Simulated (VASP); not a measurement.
# Lu (Im-3m) in VASP: notebook, part 2 of 2

VASP 6.6.1.

**3. Single point, LDA (11.28 Å³/atom)**

The input, INCAR:

```
PREC     = Accurate       # precision mode
ENCUT    = 520            # plane-wave cutoff, eV
EDIFF    = 1E-6           # SCF threshold, eV
ISMEAR   = -1             # smearing method
SIGMA    = 0.1            # smearing width, eV
LREAL    = False          # projectors in reciprocal space
LASPH    = True           # aspherical terms in the spheres
NELM     = 80             # most SCF steps
ALGO     = Normal         # electronic algorithm
ISIF     = 2              # what is computed and relaxed
LWAVE    = False          # write WAVECAR
LCHARG   = False          # write CHGCAR
GGA      = CA             # functional
NBANDS   = 18             # bands
```

The input, KPOINTS:

```
regular mesh
0
Gamma
  14 14 14
```

The input, POSCAR:

```
Lu
1.0
   -1.4129347994      1.4129347994      1.4129347994
    1.4129347994     -1.4129347994      1.4129347994
    1.4129347994      1.4129347994     -1.4129347994
Lu
1
Direct
    0.0000000000      0.0000000000      0.0000000000
```

Potentials or basis: VASP PAW PBE potentials, release 64 (Lu).

The run is started by

```bash
cat potpaw_PBE.64/Lu/POTCAR > POTCAR
mpirun -np 1 vasp_std > vasp.out
```

OUTCAR:

```text
PREC = Accurate
   ENCUT = 520
   EDIFF = 1E-6
   ISMEAR = -1
   LREAL = False
   LASPH = True
   NELM = 80
   ISIF = 2
   GGA = CA

 ion  position               nearest neighbor table
   1  0.000  0.000  0.000-

  LATTYP: Found a body centered cubic cell.
 ALAT       =     2.8258695988

  Lattice vectors:

 A1 = (  -1.4129347994,   1.4129347994,   1.4129347994)
 A2 = (   1.4129347994,  -1.4129347994,   1.4129347994)
 A3 = (   1.4129347994,   1.4129347994,  -1.4129347994)

Analysis of symmetry for initial positions (statically):
=====================================================================
 Subroutine PRICEL returns:
 Original cell was already a primitive cell.

 Routine SETGRP: Setting up the symmetry group for a
 body centered cubic supercell.

 Subroutine GETGRP returns: Found 48 space group operations
 (whereof 48 operations were pure point group operations)
 out of a pool of 48 trial point group operations.

The static configuration has the point symmetry O_h .

Analysis of symmetry for dynamics (positions and initial velocities):
=====================================================================
 Subroutine PRICEL returns:
 Original cell was already a primitive cell.

 Routine SETGRP: Setting up the symmetry group for a
 body centered cubic supercell.

 Subroutine GETGRP returns: Found 48 space group operations
 (whereof 48 operations were pure point group operations)
 out of a pool of 48 trial point group operations.

The dynamic configuration has the point symmetry O_h .

 Subroutine INISYM returns: Found 48 space group operations
 (whereof 48 operations are pure point group operations),
 and found     1 'primitive' translations

----------------------------------------------------------------------------------------

                                     Primitive cell

  volume of cell :      11.2830

  direct lattice vectors                    reciprocal lattice vectors
    -1.412934799  1.412934799  1.412934799     0.000000000  0.353873371  0.353873371
     1.412934799 -1.412934799  1.412934799     0.353873371  0.000000000  0.353873371
     1.412934799  1.412934799 -1.412934799     0.353873371  0.353873371  0.000000000

  length of vectors
     2.447274860  2.447274860  2.447274860     0.500452520  0.500452520  0.500452520

  position of ions in fractional coordinates (direct lattice)
     0.000000000  0.000000000  0.000000000

  ion indices of the primitive-cell ions
   primitive index   ion index
                 1           1

----------------------------------------------------------------------------------------

 KPOINTS: regular mesh

Automatic generation of k-mesh.
 Grid dimensions read from file:
 generate k-points for:   14   14   14

 Generating k-lattice:

  Cartesian coordinates                     Fractional coordinates (reciprocal lattice)
     0.000000000  0.025276669  0.025276669     0.071428571  0.000000000  0.000000000
     0.025276669  0.000000000  0.025276669     0.000000000  0.071428571  0.000000000
     0.025276669  0.025276669  0.000000000     0.000000000  0.000000000  0.071428571

  Length of vectors
     0.035746609  0.035746609  0.035746609

  Shift w.r.t. Gamma in fractional coordinates (k-lattice)
     0.000000000  0.000000000  0.000000000

 Subroutine IBZKPT returns following result:
 ===========================================

 Found    104 irreducible k-points:

 Following reciprocal coordinates:
            Coordinates               Weight
  0.000000  0.000000  0.000000      1.000000
  0.071429  0.000000  0.000000     12.000000
  0.142857  0.000000  0.000000     12.000000
  0.214286  0.000000  0.000000     12.000000
  0.285714  0.000000  0.000000     12.000000
  0.357143  0.000000  0.000000     12.000000
[... 16 lines left out ...]
  0.285714  0.285714  0.000000     24.000000
  0.357143  0.285714  0.000000     24.000000
 [... further k-points ...]
   k-points           NKPTS =    104   k-points in BZ     NKDIM =    104   number of bands    NBANDS=     18
   number of dos      NEDOS =    301   number of ions     NIONS =      1
   total plane-waves  NPLWV =   5832
   dimension x,y,z NGX =    18 NGY =   18 NGZ =   18
   dimension x,y,z NGXF=    36 NGYF=   36 NGZF=   36
   ions per type =               1
   NGX,Y,Z   is equivalent  to a cutoff of  12.23, 12.23, 12.23 a.u.
   NGXF,Y,Z  is equivalent  to a cutoff of  24.46, 24.46, 24.46 a.u.
 SYSTEM =  unknown system
   PREC   = accura    normal or accurate (medium, high low for compatibility)
   ISTART =      0    job   : 0-new  1-cont  2-samecut
   ICHARG =      2    charge: 1-file 2-atom 10-const
   ISPIN  =      1    spin polarized calculation?
   LNONCOLLINEAR =      F non collinear calculations
   LSORBIT =      F    spin-orbit coupling
   LASPH  =      T    aspherical Exc in radial PAW
   ENCUT  =  520.0 eV  38.22 Ry    6.18 a.u.   4.55  4.55  4.55*2*pi/ulx,y,z
   NELM   =     80;   NELMIN=  2; NELMDL= -5     # of ELM steps
   EDIFF  = 0.1E-05   stopping-criterion for ELM
   LREAL  =      F    real-space projection
   EDIFFG = 0.1E-04   stopping-criterion for IOM
   NSW    =      0    number of steps for IOM
   IBRION =     -1    ionic relax: 0-MD 1-quasi-New 2-CG
   NFREE  =      0    steps in history (QN), initial steepest desc. (CG)
   ISIF   =      2    stress and relaxation
   ISYM   =      2    0-nonsym 1-usesym 2-fastsym
   POTIM  = 0.5000    time-step for ionic-motion
   TEBEG  =    0.0;   TEEND  =   0.0 temperature during run
   PSTRESS=    0.0 pullay stress
   NELECT =      25.0000    total number of electrons
   NUPDOWN=      -1.0000    fix difference up-down
   EMIN   =  10.00;   EMAX   =-10.00  energy-range for DOS
   EFERMI =   0.00;   METHOD = LEGACY
   ISMEAR =    -1;   SIGMA  =   0.10  broadening in eV -4-tet -1-fermi 0-gaus
   EFERMI_NEDOS =   21; number of points for ismear=-14 and -15
   IALGO  =     38    algorithm
   IMIX   =      4    mixing-type and parameters
     AMIX     =   0.40;   BMIX     =  1.00
     AMIX_MAG =   1.60;   BMIX_MAG =  1.00
  volume/ion in A,a.u.               =      11.28        76.14
  Fermi-wavevector in a.u.,A,eV,Ry     =   2.134254  4.033155 61.975068  4.555039
  Thomas-Fermi vector in A             =   3.115135
   LORBIT       =      0    0 simple, 1 ext, 2 COOP (PROOUT), +10 PAW based schemes
   GGA     = CA    functional components
   LHFCALC =     F    Hartree Fock is set to
   AEXX    =    0.0000 exact exchange contribution
   IVDW    =     0    specifies the selected vdW correction
   LEPSILON=     F    determine dielectric tensor
   LRPA    =     F    only Hartree local field effects (RPA)
 non-spin polarized calculation
  energy-cutoff  :      520.00
  volume of cell :       11.28
 maximum number of plane-waves:       321
   NGX =  9   NGY =  9   NGZ =  9

 number of electron      24.9999996 magnetization

 Free energy of the ion-electron system (eV)
  ---------------------------------------------------
  ext. energy  EPLUGINS =         0.00000000
  ---------------------------------------------------
  free energy    TOTEN  =        -0.51068555 eV

  energy without entropy =       -0.47998091  energy(sigma->0) =       -0.49533323

 E-fermi :   6.4265     XC(G=0): -16.9073

 val. band max:        6.4247048088   @ k =  -0.3571   0.5000   0.0714
 cond. band min:       6.4313686131   @ k =  -0.2857   0.2857   0.2857
 fundamental gap:      0.0066638044
 Fermi energy:         6.4265316161

 k-point     1 :       0.0000    0.0000    0.0000
  band No.  band energies     occupation
      1     -50.0686      2.00000
      2     -17.1113      2.00000
      3     -17.1113      2.00000
      4     -17.1113      2.00000
      5       0.4725      2.00000
      6       0.9796      2.00000
[... 10 lines left out ...]
     17      14.5606      0.00000
     18      24.9721      0.00000

 k-point     2 :       0.0714    0.0000    0.0000
  band No.  band energies     occupation
      1     -50.0069      2.00000
      2     -17.5588      2.00000
      3     -17.2271      2.00000
      4     -17.1219      2.00000
      5       0.9676      2.00000
      6       0.9888      2.00000
[... 10 lines left out ...]
     17      14.5491      0.00000
     18      25.4499      0.00000
[... 442 lines left out ...]
 k-point    24 :       0.3571    0.2857    0.0000
  band No.  band energies     occupation
      1     -48.5290      2.00000
      2     -22.4854      2.00000
      3     -21.5304      2.00000
      4     -18.0743      2.00000
      5       1.2206      2.00000
      6       1.2380      2.00000
[... 10 lines left out ...]
     17      25.9453      0.00000
     18      29.1763      0.00000

 [... further k-points ...]
[... 5 lines left out ...]
  --------------------------------------------------------------------------------------
  -------------------------------------------------------------------------------------
  Total       13.6659673     13.6659673     13.6659673     -0.0000000      0.0000000     -0.0000000
  in kB     1940.5489624   1940.5489624   1940.5489624     -0.0000000      0.0000000     -0.0000000
  external PRESSURE =    1940.5489624 kB  Pullay stress =       0.0000000 kB

 VOLUME and BASIS-vectors are now :
 -----------------------------------------------------------------------------
  energy-cutoff  :      520.00
  volume of cell :       11.28
      direct lattice vectors                 reciprocal lattice vectors
    -1.412934799  1.412934799  1.412934799     0.000000000  0.353873371  0.353873371
     1.412934799 -1.412934799  1.412934799     0.353873371  0.000000000  0.353873371
     1.412934799  1.412934799 -1.412934799     0.353873371  0.353873371  0.000000000

 POSITION                                       TOTAL-FORCE (eV/Angst)
 -----------------------------------------------------------------------------------
      0.00000      0.00000      0.00000         0.000000      0.000000      0.000000
 -----------------------------------------------------------------------------------
    total drift:                                0.000000     -0.000000      0.000000

  FREE ENERGIE OF THE ION-ELECTRON SYSTEM (eV)
  ---------------------------------------------------
  free  energy   TOTEN  =        -0.5106855534 eV

  energy  without entropy=       -0.4799809088  energy(sigma->0) =       -0.49533323
```

Wall time 27 s (1 thread of AMD EPYC 7R43 (Zen 3), shared host); peak memory 0.1 GiB.

Results:

```yaml
Free_energy: -0.5107 eV
Pressure: 194.1 GPa
Band_gap_on_the_k_mesh: zero (an odd number of electrons rules out a gap without spin polarisation)
```

Caveat: the cell stands under pressure; the PAW data sets were made with another functional, which shifts forces and pressure a little; spin-orbit coupling is left out, which moves the levels of the heavy elements.

**4. Single point, LDA (13.12 Å³/atom)**

This run uses another cell than the first one, of 13.12 Å³/atom.

The input, INCAR:

```
SYSTEM = Lu
  ALGO = Normal
  EDIFF = 1E-6
  ENCUT = 520
  GGA = CA
  ISIF = 2
  ISMEAR = -1
  LASPH = .TRUE.
  LCHARG = .FALSE.
  LREAL = .FALSE.
  LWAVE = .FALSE.
  NBANDS = 18
  NELM = 80
  PREC = Accurate
  SIGMA = 0.1
```

The input, KPOINTS:

```
k-points
0
G
  14 14 14
  0 0 0
```

The input, POSCAR:

```
Lu
1.0
   -1.4857850056      1.4857850056      1.4857850056
    1.4857850056     -1.4857850056      1.4857850056
    1.4857850056      1.4857850056     -1.4857850056
Lu
1
Direct
    0.0000000000      0.0000000000      0.0000000000
```

The run is started by

```bash
cat potpaw_PBE.64/Lu/POTCAR > POTCAR
mpirun -np 1 vasp_std > vasp.out
```

Run time: 38 s. Hardware: 1 thread of AMD EPYC 7R43 (Zen 3), shared host; peak memory 0.11 GiB.

It converged, with:

```yaml
Free_energy: -2.2709 eV
Pressure: 117.5 GPa
Band_gap_on_the_k_mesh: zero (an odd number of electrons rules out a gap without spin polarisation)
```

Levels at points of the mesh, in eV from the Fermi level:
| k point | band 11 | band 12 | band 13 | band 14 | band 15 | band 16 |
| --- | --- | --- | --- | --- | --- | --- |
| (0.00, 0.00, 0.00) | -4.46 | -4.29 | 2.82 | 2.82 | 2.82 | 7.50 |
| (0.50, 0.00, 0.00) | -4.48 | -4.39 | -1.14 | 7.18 | 8.22 | 9.88 |
| (0.50, 0.50, 0.50) | -4.41 | -4.41 | -4.41 | 13.52 | 13.52 | 13.52 |

Caveat: the cell stands under pressure; the PAW data sets were made with another functional, which shifts forces and pressure a little; spin-orbit coupling is left out, which moves the levels of the heavy elements.

**5. Single point, LDA (13.12 Å³/atom)**

This run uses another cell than the first one, of 13.12 Å³/atom.

The input, INCAR:

```
ALGO     = Normal         # electronic algorithm
EDIFF    = 1E-7           # SCF threshold, eV
ENCUT    = 520            # plane-wave cutoff, eV
GGA      = CA             # functional
ISIF     = 2              # what is computed and relaxed
ISMEAR   = -1             # smearing method
LASPH    = True           # aspherical terms in the spheres
LCHARG   = True           # write CHGCAR
LELF     = True           # ELF
LREAL    = False          # projectors in reciprocal space
LVHAR    = True         
LWAVE    = False          # write WAVECAR
NBANDS   = 18             # bands
NELM     = 100            # most SCF steps
PREC     = Accurate       # precision mode
SIGMA    = 0.1            # smearing width, eV
```

The input, KPOINTS:

```
k-points
0
Gamma
  14 14 14
```

POSCAR is that of step 4.

The run is started by

```bash
cat potpaw_PBE.64/Lu/POTCAR > POTCAR
mpirun -np 1 vasp_std > vasp.out
```

It took 36 s on 1 thread of AMD EPYC 7R43 (Zen 3), shared host; peak memory 0.11 GiB.

The run converged. Its results:

```
Free energy            : -2.2709 eV
Pressure               : 117.9 GPa
Band gap on the k mesh : zero (an odd number of electrons rules out a gap without spin polarisation)
```

Levels at points of the mesh, in eV from the Fermi level:
| k point | band 10 | band 11 | band 12 | band 13 | band 14 | band 15 | band 16 | band 17 |
| --- | --- | --- | --- | --- | --- | --- | --- | --- |
| (0.00, 0.00, 0.00) | -4.46 | -4.46 | -4.29 | 2.82 | 2.82 | 2.82 | 7.50 | 7.50 |
| (0.50, 0.00, 0.00) | -4.49 | -4.48 | -4.39 | -1.14 | 7.18 | 8.22 | 9.88 | 14.60 |
| (0.50, 0.50, 0.50) | -4.72 | -4.41 | -4.41 | -4.41 | 13.52 | 13.52 | 13.52 | 15.22 |

Caveat: the cell stands under pressure; the PAW data sets were made with another functional, which shifts forces and pressure a little; spin-orbit coupling is left out, which moves the levels of the heavy elements.

The gap in the log of VASP goes by the Fermi energy; the results here count the filled bands.